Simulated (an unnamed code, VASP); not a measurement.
Two plane-wave programs on InP

```
In P
1.0
     0.00000    2.57080    2.57080
     2.57080    0.00000    2.57080
     2.57080    2.57080    0.00000
In P
1 1
Direct
  0.00000 0.00000 0.00000
  0.50000 0.50000 0.50000
```

Alike in both runs: task relaxation of cell and atoms; functional PBE; k mesh 14 × 14 × 14; occupations fermi-dirac, width 0.08 eV; no spin polarisation.

```csv
,VASP,unnamed code
version,VASP 6.6.1,unnamed code
potentials or method,"VASP PAW PBE potentials, release 64 (In_d, P)","PAW with the unnamed code's default frozen-core files, scalar-relativistic"
plane-wave cutoff (eV),600,420
valence electrons in the cell,18,18
```

The unnamed code gave:

| Property | Result |
| --- | --- |
| relaxed volume (Å³/atom) | 21.27 |
| relaxed cell length with the largest relative difference (Å) | 3.918 |

Question: What did VASP give for the same quantities?

Answer: Relaxed volume (Å³/atom): 21.25; relaxed cell length with the largest relative difference (Å): 3.917.

Noted on VASP's run: the volume moved by over 15 %.

Run times:

|  | VASP | unnamed code |
| --- | --- | --- |
| wall time | not given | 10 s |
| run on | 1 core | 1 thread |
| processor | Intel Xeon 6975P-C (Granite Rapids) | not recorded |
| launch command | `mpirun -np 1 vasp_std > vasp.out` | `dft run input.yaml --threads 1 --pin off --max-ram 2048MiB --backend cpu --events-out ev --progress --plain --runs-dir out` |

Each time is that of a single run on a shared host, so it is rough. The unnamed code's time covers its whole relaxation, of 8 steps. The unnamed code was a development build. These times show the scale of the cost.
